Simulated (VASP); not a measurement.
# Rb (Im-3m) in VASP: single point with PBEsol

Aim: the single point of Rb with PBEsol.

Program: VASP 6.6.1. These are calculated values, not measurements. Logs are shortened: lines on timing, memory, paths and dates and some standing lists are left out, and cuts for length are marked.

### Step 1. The cell of the first run

The structure is cubic, space group Im-3m (No. 229). Conventional cell: a = 5.870 Å, b = 5.870 Å, c = 5.870 Å, α = 90.00°, β = 90.00°, γ = 90.00°.

### Step 2. Single point, PBEsol (Cs replaced by Rb, lengths x 0.941, strained)

The input, INCAR:

```
  PREC = Accurate
  ENCUT = 500
  EDIFF = 1E-6
  ISMEAR = 0
  SIGMA = 0.1
  LREAL = False
  LASPH = True
  NELM = 120
  ALGO = Normal
  ISIF = 2
  LWAVE = False
  LCHARG = True
  GGA = PS
  LELF = True
  LVHAR = True
  NBANDS = 10
  GGA_COMPAT = False
```

The input, KPOINTS:

```
Automatic mesh
0
Gamma
  4 4 4
```

The input, POSCAR:

```
Rb
1.0
   -2.9349642379      2.9349642379      2.9349642379
    2.9349642379     -2.9349642379      2.9349642379
    2.9349642379      2.9349642379     -2.9349642379
Rb
1
Direct
    0.0000000000      0.0000000000      0.0000000000
```

Potentials or basis: VASP PAW PBE potentials, release 64 (Rb_sv).

On the command line:

```
> cat potpaw_PBE.64/Rb_sv/POTCAR > POTCAR
> mpirun -np 1 vasp_std > vasp.out
```

OUTCAR:

```text
PREC = Accurate
   ENCUT = 500
   EDIFF = 1E-6
   ISMEAR = 0
   LREAL = False
   LASPH = True
   NELM = 120
   ISIF = 2
   GGA = PS

 ion  position               nearest neighbor table
   1  0.000  0.000  0.000-

  LATTYP: Found a body centered cubic cell.
 ALAT       =     5.8699284758

  Lattice vectors:

 A1 = (  -2.9349642379,   2.9349642379,   2.9349642379)
 A2 = (   2.9349642379,  -2.9349642379,   2.9349642379)
 A3 = (   2.9349642379,   2.9349642379,  -2.9349642379)

Analysis of symmetry for initial positions (statically):
=====================================================================
 Subroutine PRICEL returns:
 Original cell was already a primitive cell.

 Routine SETGRP: Setting up the symmetry group for a
 body centered cubic supercell.

 Subroutine GETGRP returns: Found 48 space group operations
 (whereof 48 operations were pure point group operations)
 out of a pool of 48 trial point group operations.

The static configuration has the point symmetry O_h .

Analysis of symmetry for dynamics (positions and initial velocities):
=====================================================================
 Subroutine PRICEL returns:
 Original cell was already a primitive cell.

 Routine SETGRP: Setting up the symmetry group for a
 body centered cubic supercell.

 Subroutine GETGRP returns: Found 48 space group operations
 (whereof 48 operations were pure point group operations)
 out of a pool of 48 trial point group operations.

The dynamic configuration has the point symmetry O_h .

 Subroutine INISYM returns: Found 48 space group operations
 (whereof 48 operations are pure point group operations),
 and found     1 'primitive' translations

----------------------------------------------------------------------------------------

                                     Primitive cell

  volume of cell :     101.1273

  direct lattice vectors                    reciprocal lattice vectors
    -2.934964238  2.934964238  2.934964238     0.000000000  0.170359827  0.170359827
     2.934964238 -2.934964238  2.934964238     0.170359827  0.000000000  0.170359827
     2.934964238  2.934964238 -2.934964238     0.170359827  0.170359827  0.000000000

  length of vectors
     5.083507178  5.083507178  5.083507178     0.240925178  0.240925178  0.240925178

  position of ions in fractional coordinates (direct lattice)
     0.000000000  0.000000000  0.000000000

  ion indices of the primitive-cell ions
   primitive index   ion index
                 1           1

----------------------------------------------------------------------------------------

 KPOINTS: Automatic mesh

Automatic generation of k-mesh.
 Grid dimensions read from file:
 generate k-points for:    4    4    4

 Generating k-lattice:

  Cartesian coordinates                     Fractional coordinates (reciprocal lattice)
     0.000000000  0.042589957  0.042589957     0.250000000  0.000000000  0.000000000
     0.042589957  0.000000000  0.042589957     0.000000000  0.250000000  0.000000000
     0.042589957  0.042589957  0.000000000     0.000000000  0.000000000  0.250000000

  Length of vectors
     0.060231294  0.060231294  0.060231294

  Shift w.r.t. Gamma in fractional coordinates (k-lattice)
     0.000000000  0.000000000  0.000000000

 Subroutine IBZKPT returns following result:
 ===========================================

 Found      8 irreducible k-points:

 Following reciprocal coordinates:
            Coordinates               Weight
  0.000000  0.000000  0.000000      1.000000
  0.250000  0.000000  0.000000     12.000000
  0.500000  0.000000  0.000000      6.000000
  0.250000  0.250000  0.000000     24.000000
  0.250000  0.250000  0.250000      2.000000
 -0.250000  0.250000  0.250000      6.000000
  0.500000  0.500000  0.250000     12.000000
  0.500000  0.500000  0.500000      1.000000
   k-points           NKPTS =      8   k-points in BZ     NKDIM =      8   number of bands    NBANDS=     10
   number of dos      NEDOS =    301   number of ions     NIONS =      1
   total plane-waves  NPLWV =  64000
   dimension x,y,z NGX =    40 NGY =   40 NGZ =   40
   dimension x,y,z NGXF=    80 NGYF=   80 NGZF=   80
   ions per type =               1
   NGX,Y,Z   is equivalent  to a cutoff of  13.08, 13.08, 13.08 a.u.
   NGXF,Y,Z  is equivalent  to a cutoff of  26.16, 26.16, 26.16 a.u.
 SYSTEM =  unknown system
   PREC   = accura    normal or accurate (medium, high low for compatibility)
   ISTART =      0    job   : 0-new  1-cont  2-samecut
   ICHARG =      2    charge: 1-file 2-atom 10-const
   ISPIN  =      1    spin polarized calculation?
   LNONCOLLINEAR =      F non collinear calculations
   LSORBIT =      F    spin-orbit coupling
   LASPH  =      T    aspherical Exc in radial PAW
   ENCUT  =  500.0 eV  36.75 Ry    6.06 a.u.   9.27  9.27  9.27*2*pi/ulx,y,z
   NELM   =    120;   NELMIN=  2; NELMDL= -5     # of ELM steps
   EDIFF  = 0.1E-05   stopping-criterion for ELM
   LREAL  =      F    real-space projection
   EDIFFG = 0.1E-04   stopping-criterion for IOM
   NSW    =      0    number of steps for IOM
   IBRION =     -1    ionic relax: 0-MD 1-quasi-New 2-CG
   NFREE  =      0    steps in history (QN), initial steepest desc. (CG)
   ISIF   =      2    stress and relaxation
   ISYM   =      2    0-nonsym 1-usesym 2-fastsym
   POTIM  = 0.5000    time-step for ionic-motion
   TEBEG  =    0.0;   TEEND  =   0.0 temperature during run
   PSTRESS=    0.0 pullay stress
   NELECT =       9.0000    total number of electrons
   NUPDOWN=      -1.0000    fix difference up-down
   EMIN   =  10.00;   EMAX   =-10.00  energy-range for DOS
   EFERMI =   0.00;   METHOD = LEGACY
   ISMEAR =     0;   SIGMA  =   0.10  broadening in eV -4-tet -1-fermi 0-gaus
   EFERMI_NEDOS =   21; number of points for ismear=-14 and -15
   IALGO  =     38    algorithm
   IMIX   =      4    mixing-type and parameters
     AMIX     =   0.40;   BMIX     =  1.00
     AMIX_MAG =   1.60;   BMIX_MAG =  1.00
  volume/ion in A,a.u.               =     101.13       682.44
  Fermi-wavevector in a.u.,A,eV,Ry     =   0.730914  1.381227  7.268709  0.534235
  Thomas-Fermi vector in A             =   1.823001
   LORBIT       =      0    0 simple, 1 ext, 2 COOP (PROOUT), +10 PAW based schemes
   GGA     = PS    functional components
   LHFCALC =     F    Hartree Fock is set to
   AEXX    =    0.0000 exact exchange contribution
   IVDW    =     0    specifies the selected vdW correction
   LEPSILON=     F    determine dielectric tensor
   LRPA    =     F    only Hartree local field effects (RPA)
 non-spin polarized calculation
 Gauss-broadening in eV      SIGMA  =   0.10
  energy-cutoff  :      500.00
  volume of cell :      101.13
 maximum number of plane-waves:      2608
 NGX is ok and might be reduce to    40

 number of electron       9.0000000 magnetization

 Free energy of the ion-electron system (eV)
  ---------------------------------------------------
  ext. energy  EPLUGINS =         0.00000000
  ---------------------------------------------------
  free energy    TOTEN  =        -0.95886464 eV

  energy without entropy =       -0.93781981  energy(sigma->0) =       -0.94834222

 E-fermi :  -0.2850     XC(G=0):  -5.2660

 val. band max:       -0.2924047409   @ k =   0.2500   0.2500   0.0000
 cond. band min:      -0.0124505435   @ k =   0.5000   0.0000   0.0000
 fundamental gap:      0.2799541974
 Fermi energy:        -0.2850086211

 k-point     1 :       0.0000    0.0000    0.0000
  band No.  band energies     occupation
      1     -29.1916      2.00000
      2     -13.2469      2.00000
      3     -13.2469      2.00000
      4     -13.2469      2.00000
      5      -2.1044      2.00000
      6       3.3136      0.00000
      7       3.3136      0.00000
      8       3.3136      0.00000
      9       4.1881      0.00000
     10       4.1881      0.00000

 k-point     2 :       0.2500    0.0000    0.0000
  band No.  band energies     occupation
      1     -29.1904      2.00000
      2     -13.2802      2.00000
      3     -13.2582      2.00000
      4     -13.2468      2.00000
      5      -1.4554      2.00000
      6       2.1385      0.00000
      7       2.6935      0.00000
      8       3.8919      0.00000
      9       4.0057      0.00000
     10       4.0987      0.00000

 k-point     3 :       0.5000    0.0000    0.0000
  band No.  band energies     occupation
      1     -29.1892      2.00000
      2     -13.3128      2.00000
      3     -13.2694      2.00000
      4     -13.2467      2.00000
      5      -0.0125      0.00012
      6       0.4436      0.00000
      7       2.2931      0.00000
      8       3.7693      0.00000
      9       4.6140      0.00000
     10       4.7620      0.00000

 k-point     4 :       0.2500    0.2500    0.0000
  band No.  band energies     occupation
      1     -29.1892      2.00000
      2     -13.3008      2.00000
      3     -13.2746      2.00000
      4     -13.2537      2.00000
      5      -0.2924      1.08330
      6       1.2960      0.00000
      7       1.6741      0.00000
      8       3.6085      0.00000
      9       4.0191      0.00000
     10       4.7441      0.00000

 k-point     5 :       0.2500    0.2500    0.2500
  band No.  band energies     occupation
      1     -29.1890      2.00000
      2     -13.2790      2.00000
      3     -13.2790      2.00000
      4     -13.2790      2.00000
      5       0.9941      0.00000
      6       0.9941      0.00000
      7       0.9941      0.00000
      8       2.0133      0.00000
      9       4.8620      0.00000
     10       4.8620      0.00000

 k-point     6 :      -0.2500    0.2500    0.2500
  band No.  band energies     occupation
      1     -29.1893      2.00000
      2     -13.2809      2.00000
      3     -13.2702      2.00000
      4     -13.2702      2.00000
      5      -0.8467      2.00000
      6       2.0564      0.00000
      7       2.6564      0.00000
      8       2.6564      0.00000
      9       3.9219      0.00000
     10       4.1316      0.00000

 k-point     7 :       0.5000    0.5000    0.2500
  band No.  band energies     occupation
      1     -29.1882      2.00000
      2     -13.3039      2.00000
      3     -13.2822      2.00000
      4     -13.2710      2.00000
      5       0.6344      0.00000
      6       0.6655      0.00000
      7       2.2909      0.00000
      8       2.5094      0.00000
      9       3.7553      0.00000
     10       5.1094      0.00000

 k-point     8 :       0.5000    0.5000    0.5000
  band No.  band energies     occupation
      1     -29.1872      2.00000
      2     -13.2950      2.00000
      3     -13.2950      2.00000
      4     -13.2950      2.00000
      5       1.0582      0.00000
      6       1.0582      0.00000
      7       2.7158      0.00000
      8       2.7158      0.00000
      9       2.7158      0.00000
     10       3.9887      0.00000

------------------------ aborting loop because EDIFF is reached ----------------------------------------

  FORCE on cell =-STRESS in cart. coord.  units (eV):
  Direction    XX          YY          ZZ          XY          YZ          ZX
  --------------------------------------------------------------------------------------
  -------------------------------------------------------------------------------------
  Total       -0.1765764     -0.1765764     -0.1765764     -0.0000000      0.0000000     -0.0000000
  in kB       -2.7975296     -2.7975296     -2.7975296     -0.0000000      0.0000000     -0.0000000
  external PRESSURE =      -2.7975296 kB  Pullay stress =       0.0000000 kB

 VOLUME and BASIS-vectors are now :
 -----------------------------------------------------------------------------
  energy-cutoff  :      500.00
  volume of cell :      101.13
      direct lattice vectors                 reciprocal lattice vectors
    -2.934964238  2.934964238  2.934964238     0.000000000  0.170359827  0.170359827
     2.934964238 -2.934964238  2.934964238     0.170359827  0.000000000  0.170359827
     2.934964238  2.934964238 -2.934964238     0.170359827  0.170359827  0.000000000

 POSITION                                       TOTAL-FORCE (eV/Angst)
 -----------------------------------------------------------------------------------
      0.00000      0.00000      0.00000        -0.000000      0.000000      0.000000
 -----------------------------------------------------------------------------------
    total drift:                                0.000000      0.000000     -0.000000

  FREE ENERGIE OF THE ION-ELECTRON SYSTEM (eV)
  ---------------------------------------------------
  free  energy   TOTEN  =        -0.9588646388 eV

  energy  without entropy=       -0.9378198070  energy(sigma->0) =       -0.94834222
```

It took 14 s on 1 thread of Intel Xeon 8481C, shared host; peak memory 0.22 GiB.

Results:

```
Free energy            : -0.9589 eV
Pressure               : -0.3 GPa
Band gap on the k mesh : zero (an odd number of electrons rules out a gap without spin polarisation)
```

Caveat: the k points lie up to 0.38 Å⁻¹ apart, too coarse for converged energies and pressures of a metal; the cell differs from its parent crystal (Cs replaced by Rb, lengths x 0.941, strained); the PAW data sets were made with another functional, which shifts forces and pressure a little.

The gap in the log of VASP goes by the Fermi energy; the results here count the filled bands.